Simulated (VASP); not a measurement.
# Sn2Ge3 (P6/mmm) in VASP: single point with PBE

Aim: the single point of Sn2Ge3 with PBE.

All numbers are computed with VASP 6.6.1; they aren't measurements. Logs are shortened: lines on timing, memory, paths and dates and some standing lists are left out, and cuts for length are marked.

## Step 1: The cell of the first run

Symmetry: P6/mmm, No. 191, hexagonal system. Conventional cell: a = 5.337 Å, b = 5.337 Å, c = 7.212 Å, α = 90.00°, β = 90.00°, γ = 120.00°. Sn (site symmetry -6m2) has 3 Sn at 3.08 Å and 9 Ge at 3.08 to 3.93 Å within 4.1 Å. Ge (site symmetry 6/mmm) has 2 Ge at 2.44 Å and 6 Sn at 3.08 Å within 3.2 Å. Ge (site symmetry 6mm) has 2 Ge at 2.33 to 2.44 Å within 3.1 Å.

The cell was generated, and may not be a known phase.

## Step 2: Single point, PBE

Contents of INCAR:

```
PREC     = Accurate       # precision mode
ENCUT    = 500            # plane-wave cutoff, eV
EDIFF    = 1E-6           # SCF threshold, eV
ISMEAR   = 0              # smearing method
SIGMA    = 0.2            # smearing width, eV
LREAL    = F              # projectors in reciprocal space
LASPH    = T              # aspherical terms in the spheres
NELM     = 120            # most SCF steps
ALGO     = Normal         # electronic algorithm
ISIF     = 2              # what is computed and relaxed
LWAVE    = F              # write WAVECAR
LCHARG   = F              # write CHGCAR
GGA      = PE             # functional
NBANDS   = 43             # bands
GGA_COMPAT= F
```

Contents of KPOINTS:

```
regular mesh
0
Gamma
  4 4 3
```

Contents of POSCAR:

```
Sn2Ge3
1.0
    5.3371814391      0.0000000000      0.0000000000
   -2.6685907196      4.6221347109      0.0000000000
    0.0000000000      0.0000000000      7.2117858347
Sn Ge
2 3
Direct
    0.3333333333      0.6666666667      0.5000000000
    0.6666666667      0.3333333333      0.5000000000
    0.0000000000      0.0000000000      0.5000000000
    0.0000000000      0.0000000000      0.8382271399
    0.0000000000      0.0000000000      0.1617728601
```

Potentials or basis: VASP PAW PBE potentials, release 64 (Sn_d, Ge_d).

On the command line:

```bash
cat potpaw_PBE.64/Sn_d/POTCAR potpaw_PBE.64/Ge_d/POTCAR > POTCAR
mpirun -np 1 vasp_std > vasp.out
```

OUTCAR:

```text
PREC = Accurate
   ENCUT = 500
   EDIFF = 1E-6
   ISMEAR = 0
   LREAL = F
   LASPH = T
   NELM = 120
   ISIF = 2
   GGA = PE

 ion  position               nearest neighbor table
   1  0.333  0.667  0.500-   2 3.08   3 3.08   2 3.08   3 3.08   3 3.08   2 3.08
   2  0.667  0.333  0.500-   1 3.08   3 3.08   1 3.08   3 3.08   3 3.08   1 3.08
   3  0.000  0.000  0.500-   4 2.44   5 2.44   1 3.08   2 3.08   2 3.08   1 3.08   2 3.08   1 3.08

   4  0.000  0.000  0.838-   5 2.33   3 2.44
   5  0.000  0.000  0.162-   4 2.33   3 2.44

  LATTYP: Found a hexagonal cell.
 ALAT       =     5.3371814391
 C/A-ratio  =     1.3512349012

  Lattice vectors:

 A1 = (   5.3371814391,   0.0000000000,   0.0000000000)
 A2 = (  -2.6685907196,   4.6221347109,   0.0000000000)
 A3 = (   0.0000000000,   0.0000000000,   7.2117858347)

Analysis of symmetry for initial positions (statically):
=====================================================================
 Subroutine PRICEL returns:
 Original cell was already a primitive cell.

 Routine SETGRP: Setting up the symmetry group for a
 hexagonal supercell.

 Subroutine GETGRP returns: Found 24 space group operations
 (whereof 24 operations were pure point group operations)
 out of a pool of 24 trial point group operations.

The static configuration has the point symmetry D_6h.

Analysis of symmetry for dynamics (positions and initial velocities):
=====================================================================
 Subroutine PRICEL returns:
 Original cell was already a primitive cell.

 Routine SETGRP: Setting up the symmetry group for a
 hexagonal supercell.

 Subroutine GETGRP returns: Found 24 space group operations
 (whereof 24 operations were pure point group operations)
 out of a pool of 24 trial point group operations.

The dynamic configuration has the point symmetry D_6h.

 Subroutine INISYM returns: Found 24 space group operations
 (whereof 24 operations are pure point group operations),
 and found     1 'primitive' translations

----------------------------------------------------------------------------------------

                                     Primitive cell

  volume of cell :     177.9088

  direct lattice vectors                    reciprocal lattice vectors
     5.337181439  0.000000000  0.000000000     0.187364813  0.108175125  0.000000000
    -2.668590720  4.622134711  0.000000000     0.000000000  0.216350250  0.000000000
     0.000000000  0.000000000  7.211785835     0.000000000  0.000000000  0.138661910

  length of vectors
     5.337181439  5.337181439  7.211785835     0.216350250  0.216350250  0.138661910

  position of ions in fractional coordinates (direct lattice)
     0.333333333  0.666666667  0.500000000
     0.666666667  0.333333333  0.500000000
     0.000000000  0.000000000  0.500000000
     0.000000000  0.000000000  0.838227140
     0.000000000  0.000000000  0.161772860

  ion indices of the primitive-cell ions
   primitive index   ion index
                 1           1
                 2           2
                 3           3
                 4           4
                 5           5

----------------------------------------------------------------------------------------

 KPOINTS: regular mesh

Automatic generation of k-mesh.
 Grid dimensions read from file:
 generate k-points for:    4    4    3

 Generating k-lattice:

  Cartesian coordinates                     Fractional coordinates (reciprocal lattice)
     0.046841203  0.027043781  0.000000000     0.250000000  0.000000000  0.000000000
     0.000000000  0.054087562  0.000000000     0.000000000  0.250000000  0.000000000
     0.000000000  0.000000000  0.046220637     0.000000000  0.000000000  0.333333333

  Length of vectors
     0.054087562  0.054087562  0.046220637

  Shift w.r.t. Gamma in fractional coordinates (k-lattice)
     0.000000000  0.000000000  0.000000000

 Subroutine IBZKPT returns following result:
 ===========================================

 Found      8 irreducible k-points:

 Following reciprocal coordinates:
            Coordinates               Weight
  0.000000  0.000000  0.000000      1.000000
  0.250000  0.000000  0.000000      6.000000
  0.500000  0.000000  0.000000      3.000000
  0.250000  0.250000  0.000000      6.000000
  0.000000  0.000000  0.333333      2.000000
  0.250000  0.000000  0.333333     12.000000
  0.500000  0.000000  0.333333      6.000000
  0.250000  0.250000  0.333333     12.000000
   k-points           NKPTS =      8   k-points in BZ     NKDIM =      8   number of bands    NBANDS=     43
   number of dos      NEDOS =    301   number of ions     NIONS =      5
   total plane-waves  NPLWV =  86400
   dimension x,y,z NGX =    40 NGY =   40 NGZ =   54
   dimension x,y,z NGXF=    80 NGYF=   80 NGZF=  108
   ions per type =               2   3
   NGX,Y,Z   is equivalent  to a cutoff of  12.46, 12.46, 12.45 a.u.
   NGXF,Y,Z  is equivalent  to a cutoff of  24.92, 24.92, 24.90 a.u.
 SYSTEM =  unknown system
   PREC   = accura    normal or accurate (medium, high low for compatibility)
   ISTART =      0    job   : 0-new  1-cont  2-samecut
   ICHARG =      2    charge: 1-file 2-atom 10-const
   ISPIN  =      1    spin polarized calculation?
   LNONCOLLINEAR =      F non collinear calculations
   LSORBIT =      F    spin-orbit coupling
   LASPH  =      T    aspherical Exc in radial PAW
   ENCUT  =  500.0 eV  36.75 Ry    6.06 a.u.   9.73  9.73 13.15*2*pi/ulx,y,z
   NELM   =    120;   NELMIN=  2; NELMDL= -5     # of ELM steps
   EDIFF  = 0.1E-05   stopping-criterion for ELM
   LREAL  =      F    real-space projection
   EDIFFG = 0.1E-04   stopping-criterion for IOM
   NSW    =      0    number of steps for IOM
   IBRION =     -1    ionic relax: 0-MD 1-quasi-New 2-CG
   NFREE  =      0    steps in history (QN), initial steepest desc. (CG)
   ISIF   =      2    stress and relaxation
   ISYM   =      2    0-nonsym 1-usesym 2-fastsym
   POTIM  = 0.5000    time-step for ionic-motion
   TEBEG  =    0.0;   TEEND  =   0.0 temperature during run
   PSTRESS=    0.0 pullay stress
   NELECT =      70.0000    total number of electrons
   NUPDOWN=      -1.0000    fix difference up-down
   EMIN   =  10.00;   EMAX   =-10.00  energy-range for DOS
   EFERMI =   0.00;   METHOD = LEGACY
   ISMEAR =     0;   SIGMA  =   0.20  broadening in eV -4-tet -1-fermi 0-gaus
   EFERMI_NEDOS =   21; number of points for ismear=-14 and -15
   IALGO  =     38    algorithm
   IMIX   =      4    mixing-type and parameters
     AMIX     =   0.40;   BMIX     =  1.00
     AMIX_MAG =   1.60;   BMIX_MAG =  1.00
  volume/ion in A,a.u.               =      35.58       240.12
  Fermi-wavevector in a.u.,A,eV,Ry     =   1.199615  2.266943 19.579804  1.439075
  Thomas-Fermi vector in A             =   2.335472
   LORBIT       =      0    0 simple, 1 ext, 2 COOP (PROOUT), +10 PAW based schemes
   GGA     = PE    functional components
   LHFCALC =     F    Hartree Fock is set to
   AEXX    =    0.0000 exact exchange contribution
   IVDW    =     0    specifies the selected vdW correction
   LEPSILON=     F    determine dielectric tensor
   LRPA    =     F    only Hartree local field effects (RPA)
 non-spin polarized calculation
 Gauss-broadening in eV      SIGMA  =   0.20
  energy-cutoff  :      500.00
  volume of cell :      177.91
 maximum number of plane-waves:      4534
 NGX is ok and might be reduce to    40

 number of electron      70.0000066 magnetization

 Free energy of the ion-electron system (eV)
  ---------------------------------------------------
  ext. energy  EPLUGINS =         0.00000000
  ---------------------------------------------------
  free energy    TOTEN  =       -17.67144559 eV

  energy without entropy =      -17.62034921  energy(sigma->0) =      -17.64589740

 E-fermi :   2.9936     XC(G=0):  -8.1996

 val. band max:        2.9520451071   @ k =   0.5000   0.0000   0.0000
 cond. band min:       3.0226393904   @ k =   0.2500   0.2500   0.0000
 fundamental gap:      0.0705942833
 Fermi energy:         2.9935632722

 k-point     1 :       0.0000    0.0000    0.0000
  band No.  band energies     occupation
      1     -22.1744      2.00000
      2     -22.0212      2.00000
      3     -22.0212      2.00000
      4     -22.0204      2.00000
      5     -22.0204      2.00000
      6     -21.8168      2.00000
[... 35 lines left out ...]
     42       5.7085      0.00000
     43       6.7274      0.00000

 k-point     2 :       0.2500    0.0000    0.0000
  band No.  band energies     occupation
      1     -22.1743      2.00000
      2     -22.0216      2.00000
      3     -22.0215      2.00000
      4     -22.0205      2.00000
      5     -22.0204      2.00000
      6     -21.8167      2.00000
[... 35 lines left out ...]
     42       5.7806      0.00000
     43       7.6443      0.00000

 k-point     3 :       0.5000    0.0000    0.0000
  band No.  band energies     occupation
      1     -22.1742      2.00000
      2     -22.0221      2.00000
      3     -22.0217      2.00000
      4     -22.0205      2.00000
      5     -22.0204      2.00000
      6     -21.8166      2.00000
[... 35 lines left out ...]
     42       6.5766      0.00000
     43       6.6233      0.00000

 k-point     4 :       0.2500    0.2500    0.0000
  band No.  band energies     occupation
      1     -22.1742      2.00000
      2     -22.0220      2.00000
      3     -22.0218      2.00000
      4     -22.0205      2.00000
      5     -22.0204      2.00000
      6     -21.8167      2.00000
[... 35 lines left out ...]
     42       6.4228      0.00000
     43       7.0901      0.00000

 k-point     5 :       0.0000    0.0000    0.3333
  band No.  band energies     occupation
      1     -22.1305      2.00000
      2     -22.0247      2.00000
      3     -22.0247      2.00000
      4     -22.0212      2.00000
      5     -22.0212      2.00000
      6     -21.9065      2.00000
[... 35 lines left out ...]
     42       7.0214      0.00000
     43       8.3526      0.00000

 k-point     6 :       0.2500    0.0000    0.3333
  band No.  band energies     occupation
      1     -22.1304      2.00000
      2     -22.0247      2.00000
      3     -22.0247      2.00000
      4     -22.0216      2.00000
      5     -22.0214      2.00000
      6     -21.9064      2.00000
[... 35 lines left out ...]
     42       7.5679      0.00000
     43       8.4787      0.00000

 k-point     7 :       0.5000    0.0000    0.3333
  band No.  band energies     occupation
      1     -22.1303      2.00000
      2     -22.0248      2.00000
      3     -22.0247      2.00000
      4     -22.0222      2.00000
      5     -22.0217      2.00000
      6     -21.9064      2.00000
[... 35 lines left out ...]
     42       6.6350      0.00000
     43       7.8496      0.00000

 k-point     8 :       0.2500    0.2500    0.3333
  band No.  band energies     occupation
      1     -22.1303      2.00000
      2     -22.0247      2.00000
      3     -22.0247      2.00000
      4     -22.0220      2.00000
      5     -22.0218      2.00000
      6     -21.9064      2.00000
[... 35 lines left out ...]
     42       7.1564      0.00000
     43       8.1390      0.00000

------------------------ aborting loop because EDIFF is reached ----------------------------------------

  FORCE on cell =-STRESS in cart. coord.  units (eV):
  Direction    XX          YY          ZZ          XY          YZ          ZX
  --------------------------------------------------------------------------------------
  -------------------------------------------------------------------------------------
  Total        0.2081418      0.2081418      0.5356898     -0.0000000     -0.0000000     -0.0000000
  in kB        1.8744446      1.8744446      4.8242137     -0.0000000     -0.0000000     -0.0000000
  external PRESSURE =       2.8577010 kB  Pullay stress =       0.0000000 kB

 VOLUME and BASIS-vectors are now :
 -----------------------------------------------------------------------------
  energy-cutoff  :      500.00
  volume of cell :      177.91
      direct lattice vectors                 reciprocal lattice vectors
     5.337181439  0.000000000  0.000000000     0.187364813  0.108175125  0.000000000
    -2.668590720  4.622134711  0.000000000     0.000000000  0.216350250  0.000000000
     0.000000000  0.000000000  7.211785835     0.000000000  0.000000000  0.138661910

 POSITION                                       TOTAL-FORCE (eV/Angst)
 -----------------------------------------------------------------------------------
     -0.00000      3.08142      3.60589         0.000000     -0.000000     -0.000000
      2.66859      1.54071      3.60589        -0.000000      0.000000     -0.000000
      0.00000      0.00000      3.60589         0.000000     -0.000000     -0.000000
      0.00000      0.00000      6.04511        -0.000000      0.000000      0.047943
      0.00000      0.00000      1.16667        -0.000000     -0.000000     -0.047943
 -----------------------------------------------------------------------------------
    total drift:                               -0.000000      0.000000      0.000000

  FREE ENERGIE OF THE ION-ELECTRON SYSTEM (eV)
  ---------------------------------------------------
  free  energy   TOTEN  =       -17.6714455883 eV

  energy  without entropy=      -17.6203492095  energy(sigma->0) =      -17.64589740
```

It took 60 s on 1 thread of Intel Xeon 8481C, shared host; peak memory 0.29 GiB.

What came out:

```
Free energy            : -17.6714 eV
Pressure               : 0.3 GPa
Largest force          : 0.048 eV/Å
Band gap on the k mesh : zero (bands 35 and 36 overlap by 0.92 eV)
```

Forces on the atoms (eV/Å):
```
Sn   0.000  0.000  0.000
Sn   0.000  0.000  0.000
Ge   0.000  0.000  0.000
Ge   0.000  0.000  0.048
Ge   0.000  0.000 -0.048
```

Levels at points of the mesh, in eV from the Fermi level:
```tsv
k point	band 33	band 34	band 35	band 36	band 37	band 38
(0.00, 0.00, 0.00)	-1.90	-1.90	-0.69	0.54	0.54	0.87
(0.50, 0.00, 0.00)	-1.03	-0.04	0.56	0.71	1.10	1.47
```

Caveat: spin-orbit coupling is left out, which moves the levels of the heavy elements.

The gap in the log of VASP goes by the Fermi energy; the results here count the filled bands.